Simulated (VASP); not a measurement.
Crystal: In2GeO2.

```
In Ge O
1.0
    -2.11230    2.11230    4.98120
     2.11230   -2.11230    4.98120
     2.11230    2.11230   -4.98120
In Ge O
2 1 2
Direct
  0.37500 0.37500 0.00000
  0.62500 0.62500 0.00000
  0.00000 0.00000 0.00000
  0.75000 0.25000 0.50000
  0.25000 0.75000 0.50000
```

The cell was generated, and may not be a known phase.

```yaml
Program: VASP 6.6.1
Task: relaxation of cell and atoms
Functional: PBE
Potentials_or_basis: VASP PAW PBE potentials, release 64 (In_d, Ge_d, O)
Cutoff: 600 eV
k_mesh: 6 × 6 × 6
Occupations: gaussian, width 0.1 eV
Spin: no spin polarisation
```

At the start: pressure -7.1 GPa; volume 17.78 Å³/atom.

**Question.** How do energy, volume and symmetry change on relaxing?

**Answer.** Over 21 steps the energy falls by 319.3 meV/atom and the volume is 17.79 Å³/atom (+0.1 %); space group I4/mmm (No. 139, to 0.1 Å) before and after.

The path:
```tsv
step	energy change (eV)	largest force (eV/Å)	pressure (GPa)	volume (Å³)
1	0.0000	4.7973	-7.13	88.90
2	-1.4488	0.2520	4.03	78.91
3	-1.4561	0.0603	2.50	79.58
4	-1.4558	0.0255	2.89	79.40
5	-1.5143	0.1105	-0.26	82.27
6	-1.5198	0.2213	-1.87	83.87
7	-1.5510	0.0956	-0.38	83.47
8	-1.5593	0.0248	0.80	83.11
9	-1.5593	0.0327	0.85	83.08
10	-1.5647	0.1200	0.00	84.27
11	-1.5657	0.2455	-0.72	85.19
12	-1.5676	0.2657	-0.76	85.50
13	-1.5715	0.3008	-0.90	86.15
14	-1.5786	0.3685	-1.10	87.42
15	-1.5833	0.3819	-1.22	89.83
16	-1.5835	0.3841	-1.09	88.23
17	-1.5941	0.1575	0.02	88.19
18	-1.5947	0.0912	0.34	88.17
19	-1.5947	0.0827	0.36	88.17
20	-1.5958	0.0496	0.25	88.46
21	-1.5966	0.0070	0.07	88.96
```

Final structure:
```
CELL_PARAMETERS angstrom
-1.90321 1.90321 6.13994
1.90321 -1.90321 6.13994
1.90321 1.90321 -6.13994
ATOMIC_POSITIONS crystal
In 0.33954 0.33954 0.00000
In 0.66046 0.66046 0.00000
Ge 0.00000 0.00000 0.00000
O 0.75000 0.25000 0.50000
O 0.25000 0.75000 0.50000
```

Caveat: a cell axis changed by over 15 % at a fixed basis, so the end point is rough.

Timing: the PBE cell relaxation behind this (5 atoms in its input) took 41 min (wall time) on one MPI rank of Intel Xeon Platinum 8259CL (Skylake/Cascade Lake). The command was `mpirun -np 1 vasp_std > vasp.out`. The host was shared, so the time is rough.
